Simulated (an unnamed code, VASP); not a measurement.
**Two plane-wave programs on Bi**

File POSCAR:

```
Bi
1.0
    0.0000000000      3.5191023634      3.5191023634
    3.5191023634      0.0000000000      3.5191023634
    3.5191023634      3.5191023634      0.0000000000
Bi
2
Direct
    0.1250000000      0.1250000000      0.1250000000
    0.8750000000      0.8750000000      0.8750000000
```

The input INCAR.step1:

```
SYSTEM = Bi
PREC     = Accurate       ! precision mode
ENCUT    = 550            ! plane-wave cutoff, eV
ISMEAR   = -1             ! smearing method
SIGMA    = 0.1            ! smearing width, eV
LREAL    = .FALSE.        ! projectors in reciprocal space
LASPH    = .TRUE.         ! aspherical terms in the spheres
NELM     = 120            ! most SCF steps
NBANDS   = 22             ! bands
GGA      = PE             ! functional
ALGO     = Normal         ! electronic algorithm
EDIFF    = 1E-5           ! SCF threshold, eV
LWAVE    = .TRUE.         ! write WAVECAR
LCHARG   = .FALSE.        ! write CHGCAR
GGA_COMPAT= .FALSE.
```

File INCAR.step2:

```
SYSTEM = Bi
PREC     = Accurate       ! precision mode
ENCUT    = 550            ! plane-wave cutoff, eV
EDIFF    = 1E-6           ! SCF threshold, eV
ISMEAR   = -1             ! smearing method
SIGMA    = 0.1            ! smearing width, eV
LREAL    = .FALSE.        ! projectors in reciprocal space
LASPH    = .TRUE.         ! aspherical terms in the spheres
NELM     = 120            ! most SCF steps
ALGO     = Normal         ! electronic algorithm
ISIF     = 2              ! what is computed and relaxed
LWAVE    = .FALSE.        ! write WAVECAR
LCHARG   = .FALSE.        ! write CHGCAR
METAGGA  = R2SCAN         ! meta-GGA
LMIXTAU  = .TRUE.       
NBANDS   = 22             ! bands
ISTART   = 1            
GGA_COMPAT= .FALSE.
```

KPOINTS

```
Automatic mesh
0
G
  9 9 9
  0 0 0
```

Input for the unnamed code:

```yaml
crystal:
  lattice:
    - [0.0, 3.5191023634, 3.5191023634]
    - [3.5191023634, 0.0, 3.5191023634]
    - [3.5191023634, 3.5191023634, 0.0]
  atoms:
    - { symbol: Bi, position: [0.125, 0.125, 0.125] }
    - { symbol: Bi, position: [0.875, 0.875, 0.875] }
hamiltonian:
  xc: r2scan
  pseudopotentials:
    kind: paw
    paw:
      Bi: "pseudopotentials/Bi.paw"
basis:
  ecutwfc: 500
  fft_grid_basis: typed
kpoints:
  mp_grid: { grid: [9, 9, 9], shift: [0, 0, 0] }
magnetization:
  spin_polarized: false
scf:
  occupations: { method: fermi_dirac, width: 0.1 }
  lower_state_search: "off"
output:
  stress: true
```

Alike in both runs: task single point; functional r2SCAN; k mesh 9 × 9 × 9; occupations fermi-dirac, width 0.1 eV; no spin polarisation.

|  | VASP | unnamed code |
| --- | --- | --- |
| version | VASP 6.6.1 | unnamed code |
| potentials or method | VASP PAW PBE potentials, release 64 (Bi_d) | plane waves (500 eV) with PAW, scalar-relativistic |
| plane-wave cutoff (eV) | 550 | 500 |
| valence electrons in the cell | 30 | 30 |

```tsv
	VASP	unnamed code	unnamed code less VASP
pressure (GPa)	3.1	3.2	+0.04
```

VASP's potentials were made for PBE, not for r2SCAN.

Spin-orbit coupling is off throughout.

Run times:

|  | unnamed code | VASP |
| --- | --- | --- |
| wall time | 11 s | not given |
| run on | 1 thread | 1 core |
| processor | Intel Xeon Platinum 8259CL (Skylake/Cascade Lake) | Intel Xeon 6975P-C (Granite Rapids) |
| launch command | `dft run input.yaml --threads 1 --pin off --max-ram 3584MiB --backend cpu --events-out ev --progress --plain --runs-dir out` | `mpirun -np 1 vasp_std > vasp.out` |

Each run was timed once on a host shared with other jobs, which can slow it. A run may also have computed things that aren't shown. The unnamed code was a development build.
